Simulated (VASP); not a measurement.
**Mg2Si3N: single point with PBE**

Crystal: Mg2Si3N.

```
CELL_PARAMETERS angstrom
3.88931 0.00000 0.00000
-1.94466 3.36824 0.00000
0.00000 0.00000 7.94487
ATOMIC_POSITIONS crystal
Mg 0.33333 0.66667 0.64961
Mg 0.33333 0.66667 0.24016
Si 0.66667 0.33333 0.38746
Si 0.66667 0.33333 0.06471
Si 0.00000 0.00000 0.93598
N 0.00000 0.00000 0.72208
```

The cell was generated, and may not be a known phase.

```yaml
Program: VASP 6.6.1
Task: single point
Functional: PBE
Potentials_or_basis: VASP PAW PBE potentials, release 64 (Mg, Si, N)
Cutoff: 600 eV
k_mesh: 5 × 5 × 3
Occupations: gaussian, width 0.2 eV
Spin: no spin polarisation
```

| Item | Value |
| --- | --- |
| Pressure | 0.1 GPa |
| Largest force | 0.035 eV/Å |
| Band gap on the k mesh | zero (an odd number of electrons rules out a gap without spin polarisation) |

Forces on the atoms (eV/Å):
```
Mg   0.000  0.000 -0.008
Mg   0.000  0.000 -0.010
Si   0.000  0.000  0.016
Si   0.000  0.000 -0.002
Si   0.000  0.000  0.035
N    0.000  0.000 -0.031
```

Stress tensor (GPa, compression positive):
```
-0.29  0.00  0.00
 0.00 -0.29  0.00
 0.00  0.00  0.74
```

Levels at points of the mesh, in eV from the Fermi level:
| k point | band 7 | band 8 | band 9 | band 10 | band 11 | band 12 | band 13 | band 14 |
| --- | --- | --- | --- | --- | --- | --- | --- | --- |
| (0.00, 0.00, 0.00) | -2.54 | -0.72 | -0.72 | 0.98 | 1.20 | 1.20 | 2.23 | 2.57 |

Wall time 31 s on 1 thread of Intel Xeon 8481C, with other jobs on the host, peak memory 0.25 GiB.

Caveat: the k points lie up to 0.37 Å⁻¹ apart, too coarse for converged energies and pressures of a metal; an odd number of electrons without spin polarisation forces a metal; a magnetic or distorted state may lie lower.
